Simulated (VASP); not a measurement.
A run of VASP 6.6.1 is set up as follows.

File INCAR:

```
  ALGO = Normal
  EDIFF = 1E-6
  ENCUT = 500
  GGA = PE
  GGA_COMPAT = F
  ISIF = 2
  ISMEAR = 0
  LASPH = T
  LCHARG = T
  LELF = T
  LREAL = F
  LVHAR = T
  LWAVE = F
  NBANDS = 13
  NELM = 120
  PREC = Accurate
  SIGMA = 0.1
```

The input KPOINTS:

```
k-points
0
Gamma
  12 12 12
```

The input POSCAR:

```
Si
1.0
    3.9052774492      0.0000000000      0.0000000000
   -1.9526387246      3.3820694799      0.0000000000
    0.0000000000      0.0000000000      4.1169094229
Si
3
Direct
    0.5000000000      0.5000000000      0.8333333333
    0.5000000000      0.0000000000      0.5000000000
    0.0000000000      0.5000000000      0.1666666667
```

Potentials or basis: VASP PAW PBE potentials, release 64 (Si).

Command:

```sh
$ cat potpaw_PBE.64/Si/POTCAR > POTCAR
$ mpirun -np 1 vasp_std > vasp.out
```

Problem. Predict the pressure.

Solution. -0.1 GPa.

Problem. Estimate the band gap on the k mesh.

Solution. Zero (bands 6 and 7 overlap by 0.19 eV).

Caveat: semilocal functionals underestimate gaps, and a narrow one can read as zero.

The PBE single point behind this (3 atoms in its input) took 44 s on one MPI rank of Intel Xeon (Emerald Rapids). The host was shared with other jobs, which can slow a run.
